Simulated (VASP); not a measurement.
Runs of VASP 6.6.1 on RbNa2. The structure is that of space group Fm-3m (No. 225), or close to it. The cells are those of the table. The cell was generated, and may not be a known phase.

```tsv
task	cell	k mesh	cutoff (eV)	gap on the mesh (eV)	pressure (GPa)	relaxed volume (Å³/atom)
single point	a = 6.535 Å, angles 60.0°, 3 atoms	10 × 10 × 10	520	none	0.0	-
single point	a = 6.535 Å, angles 60.0°, 3 atoms	4 × 4 × 4	520	none	0.1	-
single point	a = 5.317 Å, angles 60.0°, 3 atoms	4 × 4 × 4	520	none	(a)	-
relaxation of cell and atoms	relaxed from a = 6.535 Å, angles 60.0°, 3 atoms	10 × 10 × 10	600	none	0.0	66.28
relaxation of cell and atoms	relaxed from a = 5.317 Å, angles 60.0°, 3 atoms	4 × 4 × 4	600	none	0.0	65.16
```

Alike in all rows: level PBE; potentials or basis VASP PAW PBE potentials, release 64 (Rb_sv, Na_pv); no spin polarisation; smearing gaussian 0.1 eV.

Question: Fill in the values left out.

Answer: (a) 5.7.

Caveats: some runs use coarse meshes; the volume moved by over 15 % at a fixed basis, so the end points are rough (at least some runs).

A k mesh can miss the band edges, and the runs leave out spin-orbit coupling on Rb.

A gap of «none» marks levels without a gap at the run's occupations.

Wall times with 3 atoms in the input: PBE single point (3 runs), 25 s to 7.7 min each; PBE cell relaxation (2 runs), 2.9 to 14 min each. They ran on one MPI rank of Intel Xeon 8259CL. Launch command: `mpirun -np 1 vasp_std > vasp.out`. Each time covers all that its run computed. The hosts were shared, so the times are rough.
